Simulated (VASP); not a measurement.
# V3F (R-3m) in VASP: relaxation of cell and atoms with PBE

Aim: the relaxation of cell and atoms of V3F with PBE.

Everything below comes from runs of VASP 6.6.1. Logs are shortened: lines on timing, memory, paths and dates and some standing lists are left out, and cuts for length are marked.

## (1) The cell of the first run

The structure is trigonal, space group R-3m (No. 166). Conventional cell: a = 4.576 Å, b = 4.576 Å, c = 8.687 Å, α = 90.00°, β = 90.00°, γ = 120.00°. Within 3.1 Å of V (site symmetry 3m) lie 10 V at 2.16 to 3.02 Å and 4 F at 2.18 to 2.74 Å. V (site symmetry -3m) has 8 V at 2.16 to 2.74 Å and 6 F at 3.01 Å within 3.1 Å. F (site symmetry -3m) has 14 V at 2.18 to 3.01 Å within 3.1 Å.

The cell was generated, and may not be a known phase.

## (2) Relaxation of cell and atoms, PBE

INCAR

```
PREC = Accurate
ENCUT = 600
EDIFF = 1E-6
ISMEAR = 0
SIGMA = 0.1
LREAL = F
LASPH = T
NELM = 80
ALGO = Normal
ISIF = 3
LWAVE = F
LCHARG = F
GGA = PE
IBRION = 2
NSW = 100
EDIFFG = -0.01
```

KPOINTS

```
regular mesh
0
Gamma
  12 12 12
```

POSCAR

```
V3F
1.0
    2.2880041421      1.3209798073      2.8956703505
   -2.2880041421      1.3209798073      2.8956703505
    0.0000000000     -2.6419596147      2.8956703505
V F
3 1
Direct
    0.2509888782      0.2509888782      0.2509888782
    0.7490111218      0.7490111218      0.7490111218
    0.5000000000      0.5000000000      0.5000000000
    0.0000000000      0.0000000000      0.0000000000
```

Potentials or basis: VASP PAW PBE potentials, release 64 (V_sv, F).

Run with:

```sh
$ cat potpaw_PBE.64/V_sv/POTCAR potpaw_PBE.64/F/POTCAR > POTCAR
$ mpirun -np 1 vasp_std > vasp.out
```

OUTCAR:

```text
PREC = Accurate
   ENCUT = 600
   EDIFF = 1E-6
   ISMEAR = 0
   LREAL = F
   LASPH = T
   NELM = 80
   ISIF = 3
   GGA = PE
   IBRION = 2
   NSW = 100
   EDIFFG = -0.01

 ion  position               nearest neighbor table
   1  0.251  0.251  0.251-   3 2.16   4 2.18   3 2.74   3 2.74   3 2.74
   2  0.749  0.749  0.749-   3 2.16   4 2.18   3 2.74   3 2.74   3 2.74
   3  0.500  0.500  0.500-   1 2.16   2 2.16   1 2.74   2 2.74   1 2.74   1 2.74   2 2.74   2 2.74

   4  0.000  0.000  0.000-   1 2.18   2 2.18

  LATTYP: Found a trigonal (rhomboedric) cell.
 ALAT       =     3.9198032329
 COS(alpha) =     0.3185796883

  Lattice vectors:

 A1 = (   2.2880041421,   1.3209798073,   2.8956703505)
 A2 = (  -2.2880041421,   1.3209798073,   2.8956703505)
 A3 = (   0.0000000000,  -2.6419596147,   2.8956703505)

Analysis of symmetry for initial positions (statically):
=====================================================================
 Subroutine PRICEL returns:
 Original cell was already a primitive cell.

 Routine SETGRP: Setting up the symmetry group for a
 trigonal (rhombohedral) supercell.

 Subroutine GETGRP returns: Found 12 space group operations
 (whereof 12 operations were pure point group operations)
 out of a pool of 12 trial point group operations.

The static configuration has the point symmetry D_3d.

Analysis of symmetry for dynamics (positions and initial velocities):
=====================================================================
 Subroutine PRICEL returns:
 Original cell was already a primitive cell.

 Routine SETGRP: Setting up the symmetry group for a
 trigonal (rhombohedral) supercell.

 Subroutine GETGRP returns: Found 12 space group operations
 (whereof 12 operations were pure point group operations)
 out of a pool of 12 trial point group operations.

The dynamic configuration has the point symmetry D_3d.

 Subroutine INISYM returns: Found 12 space group operations
 (whereof 12 operations are pure point group operations),
 and found     1 'primitive' translations

----------------------------------------------------------------------------------------

                                     Primitive cell

  volume of cell :      52.5114

  direct lattice vectors                    reciprocal lattice vectors
     2.288004142  1.320979807  2.895670351     0.218531073  0.126168974  0.115114393
    -2.288004142  1.320979807  2.895670351    -0.218531073  0.126168974  0.115114393
     0.000000000 -2.641959615  2.895670351     0.000000000 -0.252337948  0.115114393

  length of vectors
     3.919803233  3.919803233  3.919803233     0.277354941  0.277354941  0.277354941

[... 91 lines left out ...]
   ISYM   =      2    0-nonsym 1-usesym 2-fastsym
   POTIM  = 0.5000    time-step for ionic-motion
   TEBEG  =    0.0;   TEEND  =   0.0 temperature during run
   PSTRESS=    0.0 pullay stress
   NELECT =      46.0000    total number of electrons
   NUPDOWN=      -1.0000    fix difference up-down
   EMIN   =  10.00;   EMAX   =-10.00  energy-range for DOS
   EFERMI =   0.00;   METHOD = LEGACY
   ISMEAR =     0;   SIGMA  =   0.10  broadening in eV -4-tet -1-fermi 0-gaus
   EFERMI_NEDOS =   21; number of points for ismear=-14 and -15
   IALGO  =     38    algorithm
   IMIX   =      4    mixing-type and parameters
     AMIX     =   0.40;   BMIX     =  1.00
     AMIX_MAG =   1.60;   BMIX_MAG =  1.00
  volume/ion in A,a.u.               =      13.13        88.59
  Fermi-wavevector in a.u.,A,eV,Ry     =   1.566425  2.960114 33.384450  2.453688
  Thomas-Fermi vector in A             =   2.668755
   LORBIT       =      0    0 simple, 1 ext, 2 COOP (PROOUT), +10 PAW based schemes
   GGA     = PE    functional components
   LHFCALC =     F    Hartree Fock is set to
   AEXX    =    0.0000 exact exchange contribution
   IVDW    =     0    specifies the selected vdW correction
   LEPSILON=     F    determine dielectric tensor
   LRPA    =     F    only Hartree local field effects (RPA)
 conjugate gradient relaxation of ions
 non-spin polarized calculation
 Gauss-broadening in eV      SIGMA  =   0.10
  energy-cutoff  :      600.00
  volume of cell :       52.51
 maximum number of plane-waves:      1774
   NGX = 15   NGY = 15   NGZ = 15

--------------------------------------- Ionic step        1  -------------------------------------------

 number of electron      45.9999965 magnetization

 Free energy of the ion-electron system (eV)
  ---------------------------------------------------
  ext. energy  EPLUGINS =         0.00000000
  ---------------------------------------------------
  free energy    TOTEN  =       -27.81629306 eV

  energy without entropy =      -27.79600105  energy(sigma->0) =      -27.80614706

------------------------ aborting loop because EDIFF is reached ----------------------------------------

  FORCE on cell =-STRESS in cart. coord.  units (eV):
  Direction    XX          YY          ZZ          XY          YZ          ZX
  --------------------------------------------------------------------------------------
  -------------------------------------------------------------------------------------
  Total        0.0410954      0.0410954      0.3662495      0.0000000     -0.0000000      0.0000000
  in kB        1.2538649      1.2538649     11.1746574      0.0000000     -0.0000000      0.0000000
  external PRESSURE =       4.5607957 kB  Pullay stress =       0.0000000 kB
[... 253 lines left out ...]
--------------------------------------- Ionic step        8  -------------------------------------------

 number of electron      45.9999963 magnetization

 Free energy of the ion-electron system (eV)
  ---------------------------------------------------
  ext. energy  EPLUGINS =         0.00000000
  ---------------------------------------------------
  free energy    TOTEN  =       -27.81782638 eV

  energy without entropy =      -27.79769919  energy(sigma->0) =      -27.80776278

 E-fermi :   8.1029     XC(G=0): -12.1119

 val. band max:        8.1027172784   @ k =   0.3333   0.3333   0.3333
 cond. band min:       8.1098554883   @ k =  -0.2500   0.0833   0.0833
 fundamental gap:      0.0071382098
 Fermi energy:         8.1028589490

 k-point     1 :       0.0000    0.0000    0.0000
  band No.  band energies     occupation
      1     -55.9102      2.00000
      2     -55.8114      2.00000
      3     -54.9947      2.00000
      4     -30.1813      2.00000
      5     -29.7934      2.00000
      6     -29.7934      2.00000
[... 709 lines left out ...]
     26       8.8944      0.00000
     27       9.2507      0.00000

 [... further k-points ...]
[... 5 lines left out ...]
  --------------------------------------------------------------------------------------
  -------------------------------------------------------------------------------------
  Total        0.0214226      0.0214226     -0.0246867      0.0000000      0.0000000      0.0000000
  in kB        0.6533023      0.6533023     -0.7528433      0.0000000      0.0000000      0.0000000
  external PRESSURE =       0.1845871 kB  Pullay stress =       0.0000000 kB
[... 19 lines left out ...]
  FREE ENERGIE OF THE ION-ELECTRON SYSTEM (eV)
  ---------------------------------------------------
  free  energy   TOTEN  =       -27.8178263807 eV

  energy  without entropy=      -27.7976991887  energy(sigma->0) =      -27.80776278

 reached required accuracy - stopping structural energy minimisation
```

CONTCAR:

```text
V3F
   1.00000000000000
     2.2836103798146499    1.3184430674618044    2.9082698747524276
    -2.2836103798146499    1.3184430674618044    2.9082698747524276
    -0.0000000000000000   -2.6368861350238504    2.9082698747526257
  V               F
     3     1
Direct
     0.2497124371030456    0.2497124371030456    0.2497124371030456
     0.7502875628969543    0.7502875628969543    0.7502875628969544
     0.5000000000000000    0.5000000000000000    0.5000000000000000
     1.0000000000000000    1.0000000000000000    1.0000000000000000

  0.00000000E+00  0.00000000E+00  0.00000000E+00
  0.00000000E+00  0.00000000E+00  0.00000000E+00
  0.00000000E+00  0.00000000E+00  0.00000000E+00
  0.00000000E+00  0.00000000E+00  0.00000000E+00
```

Wall time 9.3 min (1 thread of Intel Xeon 6975P-C (Granite Rapids), shared host); peak memory 0.4 GiB.

What came out:

| Item | Value |
| --- | --- |
| Free energy | -27.8178 eV |
| Relaxed volume | 13.13 Å³/atom |
| Relaxed cell | a = 3.926 Å, b = 3.926 Å, c = 3.926 Å, α = 71.14°, β = 71.14°, γ = 71.14° |
| Space group after relaxing (to 0.1 Å) | R-3m (No. 166) |
| Energy gained by relaxing | 0.4 meV/atom |
| Ionic steps | 8 |
| Pressure after relaxing | 0.0 GPa |
| Largest force after relaxing | 0.008 eV/Å |
| Band gap on the k mesh | zero (bands 23 and 24 overlap by 0.42 eV) |

Forces on the atoms (eV/Å):
```
V    0.000  0.000 -0.008
V    0.000  0.000  0.008
V    0.000  0.000  0.000
F    0.000  0.000  0.000
```

Step by step:
| step | energy change (eV) | largest force (eV/Å) | pressure (GPa) | volume (Å³) |
| --- | --- | --- | --- | --- |
| 1 | 0.0000 | 0.0782 | 0.46 | 52.51 |
| 2 | -0.0008 | 0.0372 | -0.50 | 52.80 |
| 3 | -0.0009 | 0.0464 | -0.27 | 52.73 |
| 4 | -0.0013 | 0.0318 | -0.14 | 52.63 |
| 5 | -0.0015 | 0.0199 | 0.00 | 52.54 |
| 6 | -0.0015 | 0.0150 | 0.10 | 52.49 |
| 7 | -0.0015 | 0.0163 | 0.08 | 52.50 |
| 8 | -0.0015 | 0.0079 | 0.02 | 52.54 |

Final structure:
```yaml
crystal:
  lattice:
    - [2.28361, 1.31844, 2.90827]
    - [-2.28361, 1.31844, 2.90827]
    - [0.00000, -2.63689, 2.90827]
  atoms:
    - { symbol: V, position: [0.24971, 0.24971, 0.24971] }
    - { symbol: V, position: [0.75029, 0.75029, 0.75029] }
    - { symbol: V, position: [0.50000, 0.50000, 0.50000] }
    - { symbol: F, position: [0.00000, 0.00000, 0.00000] }
```

Levels at points of the mesh, in eV from the Fermi level:
```csv
k point,band 19,band 20,band 21,band 22,band 23,band 24,band 25,band 26,band 27
"(0.00, 0.00, 0.00)",-2.23,-0.91,-0.25,-0.25,-0.18,-0.18,1.31,1.44,1.44
"(0.50, 0.00, 0.00)",-1.19,-0.95,-0.76,-0.52,-0.31,0.06,0.27,0.43,0.79
"(0.50, 0.50, 0.00)",-1.07,-0.78,-0.74,-0.68,-0.57,0.85,0.89,1.32,1.86
"(0.50, 0.50, 0.50)",-0.74,-0.68,-0.68,-0.16,-0.10,0.18,0.18,0.79,0.79
```

Caveat: the run has no spin polarisation. With open d or f shells a metallic result of PBE can be an artefact of self-interaction; +U or a hybrid may open a gap.
